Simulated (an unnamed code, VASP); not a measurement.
Two plane-wave programs on OsCl3

INCAR

```
SYSTEM = OsCl3
ALGO = Normal
EDIFF = 1E-6
ENCUT = 520
GGA = PE
ISIF = 2
ISMEAR = 0
ISPIN = 2
LASPH = .True.
LCHARG = .False.
LDAU = .True.
LDAUJ = 0 0
LDAUL = 2 -1
LDAUPRINT = 1
LDAUTYPE = 2
LDAUU = 2 0
LMAXMIX = 4
LORBIT = 11
LREAL = .False.
LWAVE = .False.
MAGMOM = 1.87 0.13 0.13 0.14
NBANDS = 26
NELM = 150
PREC = Accurate
SIGMA = 0.05
```

KPOINTS

```
k-points
0
Gamma
  6 6 6
  0 0 0
```

POSCAR

```
OsCl3
1.0
    4.8239683882      0.0000000000      0.0000000000
    0.0000000000      4.8239683882      0.0000000000
    0.0000000000      0.0000000000      4.8239683882
Os Cl
1 3
Direct
    0.0000000000      0.0000000000      0.0000000000
    0.5000000000      0.0000000000      0.0000000000
    0.0000000000      0.0000000000      0.5000000000
    0.0000000000      0.5000000000      0.0000000000
```

Input for the unnamed code:

```yaml
crystal:
  lattice:
    - [4.8239683882, 0.0, 0.0]
    - [0.0, 4.8239683882, 0.0]
    - [0.0, 0.0, 4.8239683882]
  atoms:
    - { symbol: Os, position: [0.0, 0.0, 0.0], spin: 1.86 }
    - { symbol: Cl, position: [0.5, 0.0, 0.0] }
    - { symbol: Cl, position: [0.0, 0.0, 0.5] }
    - { symbol: Cl, position: [0.0, 0.5, 0.0] }
basis:
  ecutwfc: 420
  ecutrho_ratio: 4
kpoints:
  mp_grid: { grid: [6, 6, 6] }
hamiltonian:
  xc: pbe
  hubbard:
    sites:
      - { species: Os, l: d, u_eff: 2.0, starting_ns: start.occupation_matrices }
    ns_hold: { iters: 6 }
scf:
  occupations: { method: gaussian, width: 0.05 }
  lower_state_search: "off"
output:
  forces: true
  stress: true
  eigenvalues: true
  populations: true
  hubbard: { sites: [{ species: Os, l: d }] }
magnetization:
  spin_polarized: true
```

Alike in both runs: task single point; functional PBE; k mesh 6 × 6 × 6; occupations gaussian, width 0.05 eV; collinear spin; Hubbard terms Os d U = 2.0 eV.

|  | VASP | unnamed code |
| --- | --- | --- |
| version | VASP 6.6.1 | unnamed code |
| potentials or method | VASP PAW PBE potentials, release 64 (Os, Cl) | scalar-relativistic, plane waves, PAW |
| plane-wave cutoff (eV) | 520 | 420 |
| valence electrons in the cell | 29 | 37 |

```csv
,VASP,unnamed code,unnamed code less VASP
gap on the k mesh at the Fermi level (eV),none,none,-
pressure (GPa),0.9,-0.2,-1.10
"traceless stress, the component that is largest in VASP (GPa)",0.00,0.06,+0.056
net moment per atom (μB),0.77,0.65,-0.123
size of the moment on the site where the two differ most (μB),2.75,1.70,-1.049
```

The net moments are unlike, so the other rows may belong to different states. Site moments also hang on the region over which each program counts them. The programs project onto different local orbitals, so the same U acts differently, and such runs can settle in different states. A gap of «none» marks a metal or a gap that the smearing closes. VASP's potentials hold 29 valence electrons a cell and the unnamed code's 37, so a difference there can come from the potentials and not from the codes. The unnamed code's warnings: filled band counts differ across k points, symmetry narrowed by occupation matrices.

Spin-orbit coupling is off throughout.

How long it took:

|  | unnamed code | VASP |
| --- | --- | --- |
| wall time | 15 s | not given |
| run on | 2 threads | 1 core |
| processor | Arm Neoverse V2 | Intel Xeon 6975P-C (Granite Rapids) |
| launch command | `dft run input.yaml --threads 2 --pin off --max-ram 2662MiB --backend cpu --events-out ev --progress --plain --runs-dir out` | `mpirun -np 1 vasp_std > vasp.out` |

Each run was timed once on a host shared with other jobs, which can slow it. A run may also have computed things that aren't shown. The unnamed code was a development build.
